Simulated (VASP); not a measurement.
Write the native input for VASP 6.6.1 that does the following.

* Task: single point
* Functional: LDA
* Potentials or basis: VASP PAW LDA potentials, release 64 (Sc_sv, Pd)
* Cutoff: 520 eV
* k mesh: 9 × 9 × 9
* Occupations: fermi-dirac, width 0.05 eV
* Spin: no spin polarisation
* Dipole correction: no
* Further INCAR settings: ALGO = Normal; EDIFF = 1e-06; NBANDS = 18

The structure of ScPd lies in POSCAR:

```
ScPd
1.0
    3.2830000000      0.0000000000      0.0000000000
    0.0000000000      3.2830000000      0.0000000000
    0.0000000000      0.0000000000      3.2830000000
Sc Pd
1 1
Direct
    0.3950000000      0.3950000000      0.3950000000
    0.1050000000      0.1050000000      0.1050000000
```

This cell differs from its parent crystal: shortest bond scaled by 0.58.

These files were run (other wordings do the same):

INCAR

```
SYSTEM = ScPd
ALGO = Normal
EDIFF = 1E-6
ENCUT = 520
ISIF = 2
ISMEAR = -1
LASPH = .True.
LCHARG = .False.
LREAL = .False.
LWAVE = .False.
NBANDS = 18
NELM = 100
PREC = Accurate
SIGMA = 0.05
```

KPOINTS

```
k-points
0
Gamma
  9 9 9
  0 0 0
```

Potentials or basis: VASP PAW LDA potentials, release 64 (Sc_sv, Pd).

The run is started by

```sh
$ cat potpaw_LDA.64/Sc_sv/POTCAR potpaw_LDA.64/Pd/POTCAR > POTCAR
$ mpirun -np 1 vasp_std > vasp.out
```

Results of the run:

- Pressure: 78.5 GPa
- Largest force: 28.546 eV/Å
- Band gap on the k mesh: zero (an odd number of electrons rules out a gap without spin polarisation)

Caveat: the cell differs from its parent crystal (shortest bond scaled by 0.58); atoms lie so close that the PAW spheres overlap strongly, which falsifies energies and pressures; the cell stands under pressure; forces of over 1 eV/Å act on the atoms, so gaps and moduli don't describe the material at rest.

It took 22 s on 1 thread of Intel(R) Xeon(R) Platinum 8259CL CPU @ 2.50GHz (Skylake/Cascade Lake) (shared host), peak memory 0.17 GiB.
